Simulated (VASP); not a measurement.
# Fe (Im-3m) in VASP: further runs

The runs below take Fe through single point, with r2SCAN.

All numbers are computed with VASP 6.6.1; they aren't measurements. Logs are shortened: lines on timing, memory, paths and dates and some standing lists are left out, and cuts for length are marked.

### 1 The cell of the first run

It takes space group Im-3m (No. 229, cubic). Conventional cell: a = 2.730 Å, b = 2.730 Å, c = 2.730 Å, α = 90.00°, β = 90.00°, γ = 90.00°. Within 3.1 Å of Fe (site symmetry m-3m) lie 14 Fe at 2.36 to 2.73 Å.

### 2 Single point, r2SCAN

Contents of POSCAR:

```
Fe
1.0
   -1.3650158294      1.3650158294      1.3650158294
    1.3650158294     -1.3650158294      1.3650158294
    1.3650158294      1.3650158294     -1.3650158294
Fe
1
Direct
    0.0000000000      0.0000000000      0.0000000000
```

Contents of INCAR.step1:

```
SYSTEM = Fe
ALGO = Normal
EDIFF = 1E-5
ENCUT = 660
GGA = PE
GGA_COMPAT = .False.
ISMEAR = -1
LASPH = .True.
LCHARG = .False.
LREAL = .False.
LWAVE = .True.
NBANDS = 10
NELM = 120
PREC = Accurate
SIGMA = 0.3
```

Contents of INCAR.step2:

```
SYSTEM = Fe
ALGO = Normal
EDIFF = 1E-6
ENCUT = 660
GGA_COMPAT = .False.
ISIF = 2
ISMEAR = -1
ISTART = 1
LASPH = .True.
LCHARG = .True.
LELF = .True.
LMIXTAU = .True.
LREAL = .False.
LVHAR = .True.
LWAVE = .False.
METAGGA = R2SCAN
NBANDS = 10
NELM = 120
PREC = Accurate
SIGMA = 0.3
```

Contents of KPOINTS:

```
k-points
0
Gamma
  16 16 16
  0 0 0
```

Potentials or basis: VASP PAW PBE potentials, release 64 (Fe).

The run is started by

```console
$ cat potpaw_PBE.64/Fe/POTCAR > POTCAR
$ cp INCAR.step1 INCAR
$ mpirun -np 1 vasp_std > vasp.out
$ cp INCAR.step2 INCAR
$ mpirun -np 1 vasp_std > vasp.out
```

OUTCAR:

```text
SYSTEM = Fe
   EDIFF = 1E-6
   ENCUT = 660
   ISIF = 2
   ISMEAR = -1
   ISTART = 1
   LASPH = .True.
   LREAL = .False.
   METAGGA = R2SCAN
   NELM = 120
   PREC = Accurate

 ion  position               nearest neighbor table
   1  0.000  0.000  0.000-

  LATTYP: Found a body centered cubic cell.
 ALAT       =     2.7300316588

  Lattice vectors:

 A1 = (  -1.3650158294,   1.3650158294,   1.3650158294)
 A2 = (   1.3650158294,  -1.3650158294,   1.3650158294)
 A3 = (   1.3650158294,   1.3650158294,  -1.3650158294)

Analysis of symmetry for initial positions (statically):
=====================================================================
 Subroutine PRICEL returns:
 Original cell was already a primitive cell.

 Routine SETGRP: Setting up the symmetry group for a
 body centered cubic supercell.

 Subroutine GETGRP returns: Found 48 space group operations
 (whereof 48 operations were pure point group operations)
 out of a pool of 48 trial point group operations.

The static configuration has the point symmetry O_h .

Analysis of symmetry for dynamics (positions and initial velocities):
=====================================================================
 Subroutine PRICEL returns:
 Original cell was already a primitive cell.

 Routine SETGRP: Setting up the symmetry group for a
 body centered cubic supercell.

 Subroutine GETGRP returns: Found 48 space group operations
 (whereof 48 operations were pure point group operations)
 out of a pool of 48 trial point group operations.

The dynamic configuration has the point symmetry O_h .

 Subroutine INISYM returns: Found 48 space group operations
 (whereof 48 operations are pure point group operations),
 and found     1 'primitive' translations

----------------------------------------------------------------------------------------

                                     Primitive cell

  volume of cell :      10.1736

  direct lattice vectors                    reciprocal lattice vectors
    -1.365015829  1.365015829  1.365015829     0.000000000  0.366296118  0.366296118
     1.365015829 -1.365015829  1.365015829     0.366296118  0.000000000  0.366296118
     1.365015829  1.365015829 -1.365015829     0.366296118  0.366296118  0.000000000

  length of vectors
     2.364276770  2.364276770  2.364276770     0.518020939  0.518020939  0.518020939

  position of ions in fractional coordinates (direct lattice)
[... 75 lines left out ...]
   ENCUT  =  660.0 eV  48.51 Ry    6.96 a.u.   4.95  4.95  4.95*2*pi/ulx,y,z
   NELM   =    120;   NELMIN=  2; NELMDL=  0     # of ELM steps
   EDIFF  = 0.1E-05   stopping-criterion for ELM
   LREAL  =      F    real-space projection
   EDIFFG = 0.1E-04   stopping-criterion for IOM
   NSW    =      0    number of steps for IOM
   IBRION =     -1    ionic relax: 0-MD 1-quasi-New 2-CG
   NFREE  =      0    steps in history (QN), initial steepest desc. (CG)
   ISIF   =      2    stress and relaxation
   ISYM   =      2    0-nonsym 1-usesym 2-fastsym
   POTIM  = 0.5000    time-step for ionic-motion
   TEBEG  =    0.0;   TEEND  =   0.0 temperature during run
   PSTRESS=    0.0 pullay stress
   NELECT =       8.0000    total number of electrons
   NUPDOWN=      -1.0000    fix difference up-down
   EMIN   =  10.00;   EMAX   =-10.00  energy-range for DOS
   EFERMI =   0.00;   METHOD = LEGACY
   ISMEAR =    -1;   SIGMA  =   0.30  broadening in eV -4-tet -1-fermi 0-gaus
   EFERMI_NEDOS =   21; number of points for ismear=-14 and -15
   IALGO  =     38    algorithm
   IMIX   =      4    mixing-type and parameters
     AMIX     =   0.40;   BMIX     =  1.00
     AMIX_MAG =   1.60;   BMIX_MAG =  1.00
  volume/ion in A,a.u.               =      10.17        68.65
  Fermi-wavevector in a.u.,A,eV,Ry     =   1.511056  2.855481 31.066038  2.283289
  Thomas-Fermi vector in A             =   2.621164
   LORBIT       =      0    0 simple, 1 ext, 2 COOP (PROOUT), +10 PAW based schemes
   METAGGA = R2SCAN    functional components
   LHFCALC =     F    Hartree Fock is set to
   AEXX    =    0.0000 exact exchange contribution
   IVDW    =     0    specifies the selected vdW correction
   LEPSILON=     F    determine dielectric tensor
   LRPA    =     F    only Hartree local field effects (RPA)
 non-spin polarized calculation
  energy-cutoff  :      660.00
  volume of cell :       10.17
 maximum number of plane-waves:       403
   NGX =  9   NGY =  9   NGZ =  9

 number of electron       7.9999999 magnetization

 Free energy of the ion-electron system (eV)
  ---------------------------------------------------
  ext. energy  EPLUGINS =         0.00000000
  ---------------------------------------------------
  free energy    TOTEN  =       -13.67602150 eV

  energy without entropy =      -13.01605466  energy(sigma->0) =      -13.34603808

 E-fermi :   6.9758     XC(G=0): -15.0315

 val. band max:        6.9742388399   @ k =   0.3125   0.1250   0.0625
 cond. band min:       6.9785053513   @ k =   0.3750   0.0625   0.0625
 fundamental gap:      0.0042665114
 Fermi energy:         6.9758327514

 k-point     1 :       0.0000    0.0000    0.0000
  band No.  band energies     occupation
      1      -2.6237      2.00000
      2       5.0123      1.99713
      3       5.0123      1.99713
      4       5.0123      1.99713
      5       6.9992      0.96116
      6       6.9992      0.96116
      7      34.1305      0.00000
      8      34.1305      0.00000
      9      34.1305      0.00000
     10      40.2412      0.00000
[... 287 lines left out ...]
 k-point    24 :       0.2500    0.1875    0.0000
  band No.  band energies     occupation
      1       2.0940      2.00000
      2       3.8335      1.99994
      3       4.3375      1.99970
      4       6.6627      1.47918
      5       7.3499      0.44650
      6       8.9492      0.00278
      7      20.9981      0.00000
      8      23.3433      0.00000
      9      30.1873      0.00000
     10      35.6352      0.00000

 [... further k-points ...]
[... 5 lines left out ...]
  --------------------------------------------------------------------------------------
  -------------------------------------------------------------------------------------
  Total        0.3963288      0.3963288      0.3963288      0.0000000      0.0000000      0.0000000
  in kB       62.4156075     62.4156075     62.4156075      0.0000000      0.0000000      0.0000000
  external PRESSURE =      62.4156075 kB  Pullay stress =       0.0000000 kB

 VOLUME and BASIS-vectors are now :
 -----------------------------------------------------------------------------
  energy-cutoff  :      660.00
  volume of cell :       10.17
      direct lattice vectors                 reciprocal lattice vectors
    -1.365015829  1.365015829  1.365015829     0.000000000  0.366296118  0.366296118
     1.365015829 -1.365015829  1.365015829     0.366296118  0.000000000  0.366296118
     1.365015829  1.365015829 -1.365015829     0.366296118  0.366296118  0.000000000

 POSITION                                       TOTAL-FORCE (eV/Angst)
 -----------------------------------------------------------------------------------
      0.00000      0.00000      0.00000         0.000000     -0.000000     -0.000000
 -----------------------------------------------------------------------------------
    total drift:                                0.000000     -0.000000      0.000000

  FREE ENERGIE OF THE ION-ELECTRON SYSTEM (eV)
  ---------------------------------------------------
  free  energy   TOTEN  =       -13.6760214964 eV

  energy  without entropy=      -13.0160546560  energy(sigma->0) =      -13.34603808
```

OUTCAR.step1:

```text
SYSTEM = Fe
   EDIFF = 1E-5
   ENCUT = 660
   GGA = PE
   ISMEAR = -1
   LASPH = .True.
   LREAL = .False.
[... 527 lines left out ...]
 -----------------------------------------------------------------------------------
      0.00000      0.00000      0.00000         0.000000     -0.000000     -0.000000
 -----------------------------------------------------------------------------------
    total drift:                                0.000000     -0.000000     -0.000000

  FREE ENERGIE OF THE ION-ELECTRON SYSTEM (eV)
  ---------------------------------------------------
  free  energy   TOTEN  =        -8.1505349234 eV

  energy  without entropy=       -7.4748505429  energy(sigma->0) =       -7.81269273
```

OSZICAR.step1:

```text
N       E                     dE             d eps       ncg     rms          rms(c)
DAV:   1     0.203762568855E+02    0.20376E+02   -0.50263E+03  3052   0.127E+03
DAV:   2    -0.892200154703E+01   -0.29298E+02   -0.27599E+02  2926   0.146E+02
DAV:   3    -0.953022905108E+01   -0.60823E+00   -0.60409E+00  3202   0.262E+01
DAV:   4    -0.953280231101E+01   -0.25733E-02   -0.25728E-02  3096   0.157E+00
DAV:   5    -0.953282027623E+01   -0.17965E-04   -0.17965E-04  3152   0.128E-01    0.125E+01
DAV:   6    -0.824701577590E+01    0.12858E+01   -0.10145E+01  3120   0.509E+01    0.209E+00
DAV:   7    -0.816979380325E+01    0.77222E-01   -0.45064E-01  3186   0.105E+01    0.121E+00
DAV:   8    -0.815307945359E+01    0.16714E-01   -0.13859E-02  4334   0.115E+00    0.376E-01
DAV:   9    -0.815053225182E+01    0.25472E-02   -0.11888E-03  3060   0.341E-01    0.658E-02
DAV:  10    -0.815053492337E+01   -0.26715E-05   -0.60031E-06  2306   0.293E-02
   1 F= -.81505349E+01 E0= -.78126927E+01  d E =-.675684E+00
```

Wall time 32 s (1 thread of Intel Xeon Platinum 8559C (Emerald Rapids), shared host); peak memory 0.14 GiB.

Results:

| Quantity | Value |
| --- | --- |
| Free energy | -13.6760 eV |
| Pressure | 6.2 GPa |
| Band gap on the k mesh | zero (band 4 reaches 8.05 eV, above the bottom of band 5 at 5.92 eV) |

Levels at points of the mesh, in eV from the Fermi level:
```csv
k point,band 2,band 3,band 4,band 5,band 6,band 7
"(0.00, 0.00, 0.00)",-1.96,-1.96,-1.96,0.02,0.02,27.15
"(0.50, 0.00, 0.00)",-3.39,-0.02,0.30,0.36,1.41,9.19
"(0.50, 0.50, 0.50)",-5.06,1.07,1.07,1.07,11.31,11.31
```

Caveat: the PAW data sets were made with another functional, which shifts forces and pressure a little; the run has no spin polarisation. Spin polarisation is off, so any magnetic state and its effect on volume and gap are missing.

(Part 1 of 2 ends here.)
